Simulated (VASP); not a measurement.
SmZn3I2:

```
CELL_PARAMETERS angstrom
3.20198 1.84866 5.11641
-3.20198 1.84866 5.11641
0.00000 -3.69733 5.11641
ATOMIC_POSITIONS crystal
Sm 0.00000 0.00000 0.00000
Zn 0.00000 0.50000 0.00000
Zn 0.50000 0.00000 0.00000
Zn 0.00000 0.00000 0.50000
I 0.61888 0.61888 0.61888
I 0.38112 0.38112 0.38112
```

The cell was built from a structure type or drawn by symmetry, and may not be a known phase.

- Program: VASP 6.6.1
- Task: relaxation of cell and atoms
- Functional: PBE
- Potentials or basis: VASP PAW PBE potentials, release 64 (Sm_3, Zn, I), 4f in core
- Cutoff: 500 eV
- k mesh: 3 × 3 × 3
- Occupations: gaussian, width 0.2 eV
- Spin: no spin polarisation

At the start: pressure -3.2 GPa; volume 30.29 Å³/atom.

Question: Where does the relaxation end?

Answer: Over 15 steps the energy falls by 118.3 meV/atom and the volume is 26.27 Å³/atom (-13.3 %); space group R-3m (No. 166, to 0.1 Å) before and after.

Step by step:
| step | energy change (eV) | largest force (eV/Å) | pressure (GPa) | volume (Å³) |
| --- | --- | --- | --- | --- |
| 1 | 0.0000 | 0.6573 | -3.17 | 181.72 |
| 2 | -0.4464 | 0.5011 | -1.73 | 166.28 |
| 3 | -0.6167 | 0.3446 | 0.39 | 154.21 |
| 4 | -0.6214 | 0.3023 | 1.08 | 151.38 |
| 5 | -0.6217 | 0.3111 | 0.93 | 151.96 |
| 6 | -0.6616 | 0.2266 | 0.37 | 154.49 |
| 7 | -0.6752 | 0.1848 | -0.02 | 156.62 |
| 8 | -0.6769 | 0.1715 | -0.17 | 157.55 |
| 9 | -0.6771 | 0.1680 | -0.22 | 157.83 |
| 10 | -0.6824 | 0.1469 | -0.02 | 157.00 |
| 11 | -0.6878 | 0.0865 | 0.64 | 154.52 |
| 12 | -0.6899 | 0.0804 | 0.62 | 154.66 |
| 13 | -0.6954 | 0.0631 | 0.56 | 155.08 |
| 14 | -0.7035 | 0.0326 | 0.45 | 155.91 |
| 15 | -0.7100 | 0.0142 | 0.24 | 157.59 |

Final structure:
```
Sm Zn I
1.0
     2.91417    1.68249    5.35692
    -2.91417    1.68249    5.35692
     0.00000   -3.36499    5.35692
Sm Zn I
1 3 2
Direct
  0.00000 0.00000 0.00000
  0.00000 0.50000 0.00000
  0.50000 0.00000 0.00000
  0.00000 0.00000 0.50000
  0.64076 0.64076 0.64076
  0.35924 0.35924 0.35924
```

Caveat: the k points lie up to 0.43 Å⁻¹ apart in the final cell, too coarse for converged energies and pressures of a metal; an odd number of electrons without spin polarisation forces a metal; a magnetic or distorted state may lie lower; the run has no spin polarisation.

Timing: the PBE cell relaxation behind this (6 atoms in its input) took 6.3 min of wall time on one MPI rank of AMD EPYC 9R45 (Zen 5). Command: `mpirun -np 1 vasp_std > vasp.out`. The host was shared, so the time is rough.
